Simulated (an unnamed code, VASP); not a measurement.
## VRu in VASP and in the unnamed code

The input POSCAR:

```
VRu
1.0
    2.9661644543      0.0000000000      0.0000000000
    0.0000000000      2.9661644543      0.0000000000
    0.0000000000      0.0000000000      2.9661644543
V Ru
1 1
Direct
    0.5000000000      0.5000000000      0.5000000000
    0.0000000000      0.0000000000      0.0000000000
```

Contents of INCAR.step1:

```
SYSTEM = VRu
ALGO = Normal ; EDIFF = 1E-4
ENCUT = 520 ; GGA = PE
ISMEAR = 0 ; ISPIN = 2
LASPH = .TRUE. ; LCHARG = .FALSE.
LMAXMIX = 4 ; LREAL = .FALSE.
LWAVE = .TRUE. ; MAGMOM = 1.02 -0.23
NBANDS = 24 ; NELM = 150
PREC = Accurate ; SIGMA = 0.1
```

File INCAR.step2:

```
SYSTEM = VRu
ALGO = Normal ; EDIFF = 1E-6
ENCUT = 520 ; ISIF = 2
ISMEAR = 0 ; ISPIN = 2
ISTART = 1 ; LASPH = .TRUE.
LCHARG = .FALSE. ; LMAXMIX = 4
LMIXTAU = .TRUE. ; LORBIT = 11
LREAL = .FALSE. ; LWAVE = .FALSE.
MAGMOM = 1.02 -0.23 ; METAGGA = R2SCAN
NBANDS = 24 ; NELM = 150
PREC = Accurate ; SIGMA = 0.1
```

The input KPOINTS:

```
k-points
0
G
  14 14 14
  0 0 0
```

Input for the unnamed code:

```yaml
crystal:
  lattice:
    - [2.9661644543, 0.0, 0.0]
    - [0.0, 2.9661644543, 0.0]
    - [0.0, 0.0, 2.9661644543]
  atoms:
    - { symbol: V, position: [0.5, 0.5, 0.5], spin: 1.02 }
    - { symbol: Ru, position: [0.0, 0.0, 0.0], spin: -0.23 }
basis:
  ecutwfc: 500
kpoints:
  mp_grid: { grid: [14, 14, 14] }
hamiltonian:
  xc: r2scan
scf:
  occupations: { method: gaussian, width: 0.1 }
output:
  forces: true
  stress: true
  eigenvalues: true
  populations: true
  write_density: true
  write_potential: true
  elf: true
  volumetric_format: npy
magnetization:
  spin_polarized: true
```

Alike in both runs: task single point; functional r2SCAN; k mesh 14 × 14 × 14; occupations gaussian, width 0.1 eV; collinear spin.

```csv
,VASP,unnamed code
version,VASP 6.6.1,unnamed code
potentials or method,"VASP PAW PBE potentials, release 64 (V_sv, Ru_pv)","scalar-relativistic, plane waves, PAW"
plane-wave cutoff (eV),520,500
valence electrons in the cell,27,29
```

|  | VASP | unnamed code | unnamed code less VASP |
| --- | --- | --- | --- |
| gap on the k mesh at the Fermi level (eV) | none | none | - |
| pressure (GPa) | 9.3 | 8.1 | -1.21 |
| net moment per atom (μB) | 0.38 | 0.38 | -0.001 |
| size of the moment on the site where the two differ most (μB) | 0.90 | 0.86 | -0.042 |

VASP's potentials were made for PBE, not for r2SCAN. Site moments also hang on the region over which each program counts them. A gap of «none» marks a metal or a gap that the smearing closes. With one functional, cell and mesh, what is left measures potentials, basis and numerics. VASP's potentials hold 27 valence electrons a cell and the unnamed code's 29, so a difference there can come from the potentials and not from the codes. The unnamed code's warnings: stability check not made.

How long it took:

- unnamed code: 38 s of wall time on 1 thread of an Arm Neoverse V1, started by `dft run input.yaml --threads 1 --pin off --max-ram 2560MiB --backend cpu --events-out ev --progress --plain --runs-dir out`.

Each run was timed once on a shared host, so it is rough. A time includes anything else that the run computed. The unnamed code was a development build.
